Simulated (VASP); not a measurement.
Here is a VASP 6.6.1 calculation.

The input INCAR:

```
SYSTEM = Li8Nb8CuO24
  ALGO = Normal
  EDIFF = 1E-6
  ENCUT = 520
  GGA = PE
  ISIF = 2
  ISMEAR = -1
  ISPIN = 2
  LASPH = .TRUE.
  LCHARG = .FALSE.
  LMAXMIX = 4
  LORBIT = 11
  LREAL = Auto
  LWAVE = .FALSE.
  MAGMOM = 0 0 0 0 0 0 0 0 0.05 0.04 0.08 0.04 0.07 0.05 0.04 0.13 0 0 0 0 0 0 0 0 0 0 -0.01 0 0 0 0.01 0 0 0 -0.01 0 -0.01 0 0 -0.01 0
  NBANDS = 172
  NELM = 150
  NUPDOWN = 1.0
  PREC = Accurate
  SIGMA = 0.01
```

The input KPOINTS:

```
Automatic mesh
0
Gamma
  1 1 1
  0.25 0.25 0.25
```

File POSCAR:

```
Li8Nb8CuO24
1.0
    2.5949501400      1.4981951600      4.6722232500
   -5.1899002700      2.9963903200      9.3444465000
    0.0000000000     -5.9927806400      9.3444465000
Li Nb O Cu
8 8 24 1
Direct
    0.5750671364      0.4314047341      0.3117153592
    0.2370152109      0.1061433989      0.1098965796
    0.7232024140      0.3585473918      0.8617128843
    0.2354503505      0.1180086106      0.6166962644
    0.7282510852      0.8607707322      0.3597792862
    0.2216955005      0.6050032961      0.1105662272
    0.7249270556      0.8590605469      0.8653206624
    0.2214052736      0.6141202104      0.6061969195
    0.9815641851      0.5119125574      0.5076036861
    0.5505484203      0.2387426802      0.2457946191
    1.0154595603      0.5084190044      0.9951739835
    0.4829301147      0.2526889729      0.7651316856
    1.0090798485      0.9989230283      0.5076950117
    0.4991908925      0.7581628300      0.2523716843
    1.0094560962      1.0000554863      0.9988361289
    0.5057873179      0.7531350639      0.7544829351
    0.2836918825      0.3294649610      0.4397864003
    0.6587710677      0.4430108393      0.1254839883
    0.9008248521      0.1346163779      0.3159524366
    0.4061338998      0.0676728265      0.3851576061
    0.7937073691      0.1931983268      0.0627930769
    0.1653462310      0.3958105394      0.1832799927
    0.2912478887      0.3187351709      0.9437318830
    0.6372297561      0.4463911297      0.6397510316
    0.8984421246      0.1384769417      0.8201592725
    0.3978851071      0.0650738929      0.8914656894
    0.7820575337      0.1834164930      0.5866043540
    0.1402702340      0.3858359813      0.6983745337
    0.2850920451      0.8237477446      0.4416154118
    0.6482555615      0.9448751623      0.1360892687
    0.8922271789      0.6411718665      0.3197104533
    0.3765289479      0.5782026031      0.3950092073
    0.7767033250      0.6905014000      0.0748784079
    0.1441951107      0.8910339086      0.1933861533
    0.2858491598      0.8181980570      0.9438409155
    0.6448526838      0.9473310288      0.6347964197
    0.8989202813      0.6429692549      0.8154998756
    0.3996798236      0.5703898072      0.8854023187
    0.7816135164      0.6946305162      0.5713462494
    0.1476959079      0.8833690973      0.6941812418
    0.9436878251      0.3259534415      0.3995135835
```

Potentials or basis: VASP PAW PBE potentials, release 64 (Li_sv, Nb_sv, O, Cu).

Command:

```console
$ cat potpaw_PBE.64/Li_sv/POTCAR potpaw_PBE.64/Nb_sv/POTCAR potpaw_PBE.64/O/POTCAR potpaw_PBE.64/Cu/POTCAR > POTCAR
$ mpirun -np 1 vasp_std > vasp.out
```

Problem. What does it give for the largest force?

Solution. 0.346 eV/Å.

Forces in eV/Å, atoms in the order of the input:
```
Li   0.004 -0.012 -0.052
Li  -0.001 -0.001  0.024
Li  -0.018 -0.002 -0.008
Li   0.022 -0.012  0.010
Li   0.011  0.002 -0.017
Li   0.004  0.014 -0.020
Li   0.013  0.027 -0.015
Li  -0.006  0.009  0.008
Nb   0.008 -0.003  0.029
Nb  -0.004  0.044 -0.050
Nb  -0.029  0.014  0.022
Nb  -0.030 -0.011  0.022
Nb  -0.044  0.055 -0.001
Nb   0.015 -0.011  0.007
Nb   0.024  0.009  0.025
Nb  -0.028  0.003  0.002
O   -0.005 -0.040  0.004
O    0.024  0.028 -0.056
O   -0.018 -0.009  0.019
O   -0.009  0.016 -0.023
O    0.014 -0.005 -0.017
O    0.045  0.054 -0.047
O    0.006  0.011  0.005
O    0.023 -0.002 -0.006
O    0.004 -0.017 -0.004
O   -0.006 -0.015 -0.017
O   -0.003 -0.126 -0.027
O    0.010 -0.009 -0.010
O   -0.006  0.018 -0.012
O    0.028 -0.003 -0.020
O    0.008 -0.009 -0.010
O    0.000  0.003  0.005
O    0.027 -0.013 -0.025
O    0.014  0.002 -0.012
O    0.006  0.009 -0.010
O    0.039  0.014 -0.005
O    0.004 -0.016  0.001
O   -0.023  0.002 -0.020
O    0.025 -0.008 -0.003
O    0.015  0.043  0.005
Cu  -0.163 -0.053  0.300
```

Caveat: the k points lie up to 1.47 Å⁻¹ apart; the total moment is fixed, so each spin has its own Fermi level.

The PBE single point behind this (41 atoms in its input) took 9.1 min of wall time on one MPI rank of Intel Xeon Platinum 8488C (Sapphire Rapids). The host was shared, so the time is rough.
